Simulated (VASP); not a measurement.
A run of VASP 6.6.1 is set up as follows.

POSCAR

```
WS2
1.0
    5.3714561880      0.0000000000      0.0000000000
    0.0000000000      5.9748108671      0.0000000000
    0.0000000000      0.0000000000      3.1731505285
W S
2 4
Direct
    0.5000000000      0.5000000000      0.5000000000
    0.0000000000      0.0000000000      0.0000000000
    0.7122170235      0.1513570953      0.5000000000
    0.2877829765      0.8486429047      0.5000000000
    0.2122170235      0.3486429047      0.0000000000
    0.7877829765      0.6513570953      0.0000000000
```

INCAR.step1

```
SYSTEM = WS2
PREC = Accurate
ENCUT = 520
ISMEAR = -1
SIGMA = 0.03
LREAL = .FALSE.
LASPH = .TRUE.
NELM = 100
NBANDS = 35
GGA = PE
ALGO = Normal
EDIFF = 1E-4
LWAVE = .TRUE.
LCHARG = .FALSE.
```

The input INCAR.step2:

```
SYSTEM = WS2
PREC = Accurate
ENCUT = 520
EDIFF = 1E-6
ISMEAR = -1
SIGMA = 0.03
LREAL = .FALSE.
LASPH = .TRUE.
NELM = 100
ALGO = Normal
ISIF = 2
LWAVE = .FALSE.
LCHARG = .TRUE.
METAGGA = R2SCAN
LMIXTAU = .TRUE.
LUSE_VDW = .TRUE.
IVDW_NL = 2
BPARAM = 11.95
CPARAM = 0.0093
LELF = .TRUE.
LVHAR = .TRUE.
NBANDS = 35
ISTART = 1
```

File KPOINTS:

```
Automatic mesh
0
G
  4 4 8
  0 0 0
```

Potentials or basis: VASP PAW PBE potentials, release 64 (W_sv, S).

The run is started by

```sh
$ cat potpaw_PBE.64/W_sv/POTCAR potpaw_PBE.64/S/POTCAR > POTCAR
$ cp INCAR.step1 INCAR
$ mpirun -np 1 vasp_std > vasp.out
$ cp INCAR.step2 INCAR
$ mpirun -np 1 vasp_std > vasp.out
```

(1) Estimate the pressure.

(2) Estimate the largest force.

## Answers

(1) 0.4 GPa.

(2) 0.008 eV/Å.

Caveat: the PAW data sets were made with another functional, which shifts forces and pressure a little.

Run time: the VASP run behind this (6 atoms in its input) took 3.2 min on one MPI rank of Intel Xeon 6975P-C (Granite Rapids). The host was shared with other jobs.
